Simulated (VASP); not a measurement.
Runs of VASP 6.6.1 on ZrH. The structure is that of space group P4_2/mmc (No. 131), or close to it. The cells are those of the table. 

```csv
task,cell,k mesh,cutoff (eV),gap on the mesh (eV),pressure (GPa)
single point,"a = 3.190, b = 3.190, c = 5.090 Å, 4 atoms",16 × 16 × 10,520,none,(a)
relaxation of cell and atoms,"relaxed to -3 GPa from a = 3.221, b = 3.221, c = 5.038 Å, 4 atoms",14 × 14 × 8,600,none,-3.0
relaxation of cell and atoms,"relaxed to 30 GPa from a = 2.985, b = 2.985, c = 4.758 Å, 4 atoms",14 × 14 × 10,600,none,29.9
single point,"a = 3.190, b = 3.190, c = 5.140 Å, 4 atoms",16 × 16 × 10,520,none,-3.6
```

Alike in all rows: level PBEsol; potentials or basis VASP PAW PBE potentials, release 64 (Zr_sv, H); no spin polarisation; smearing gaussian 0.1 eV.

Task: Fill in the values left out.

Result: (a) -2.4.

Caveats: the PAW data sets were made with another functional, which shifts forces and pressure a little; the cell is relaxed towards a set pressure, so the run minimises the enthalpy, not the energy (at least some runs); the cell stands under tension (at least some runs).

A k mesh can miss the band edges, and the runs leave out spin-orbit coupling on Zr.

A gap of «none» marks levels without a gap at the run's occupations.

Wall times with 4 atoms in the input: PBEsol single point (2 runs), 3.2 to 3.9 min each on one MPI rank of Intel Xeon Platinum 8259CL (Skylake/Cascade Lake); PBEsol cell relaxation (2 runs), 2.9 to 4.5 min each on one MPI rank of AMD EPYC 9R45 (Zen 5). Launch command: `mpirun -np 1 vasp_std > vasp.out`. This isn't a like-for-like benchmark. The hosts were shared with other jobs, which can slow a run.
